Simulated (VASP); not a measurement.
Mg3ZrN2, 6 atoms in the cell. The structure is hexagonal, space group P6/mmm (No. 191). The conventional cell has a = 5.581 Å, b = 5.581 Å, c = 5.272 Å, α = 90.00°, β = 90.00°, γ = 120.00°. Within 3.9 Å of Mg (site symmetry mmm) lie 4 Mg at 2.79 Å and 4 N at 2.86 Å and 4 Zr at 3.84 Å. Within 2.6 Å of Zr (site symmetry 6/mmm) lie 2 N at 1.99 Å. N (site symmetry 6mm) has 1 N at 1.29 Å within 1.7 Å. The cell was generated, and may not be a known phase.

| Property | Result |
| --- | --- |
| Program | VASP 6.6.1 |
| Task | single point |
| Functional | PBE |
| Potentials or basis | VASP PAW PBE potentials, release 64 (Mg_sv, Zr_sv, N) |
| Cutoff | 840 eV |
| k mesh | 4 × 4 × 4 |
| Occupations | gaussian, width 0.2 eV |
| Spin | no spin polarisation |
| Dipole correction | no |
| Further INCAR settings | ALGO = Normal; EDIFF = 1e-06; NBANDS = 35 |

Potentials or basis: VASP PAW PBE potentials, release 64 (Mg_sv, Zr_sv, N).

Launch:

```console
$ cat potpaw_PBE.64/Mg_sv/POTCAR potpaw_PBE.64/Zr_sv/POTCAR potpaw_PBE.64/N/POTCAR > POTCAR
$ mpirun -np 1 vasp_std > vasp.out
```

Hardware: 1 thread of AMD EPYC 7R13 Processor (Zen 3), on a shared host.

Q: Estimate the wall time of this run.

A: Run time: 3.1 min on 1 thread of AMD EPYC 7R13 Processor (Zen 3) (shared host), peak memory 0.39 GiB. Counts: scf iterations 14, k points 12.
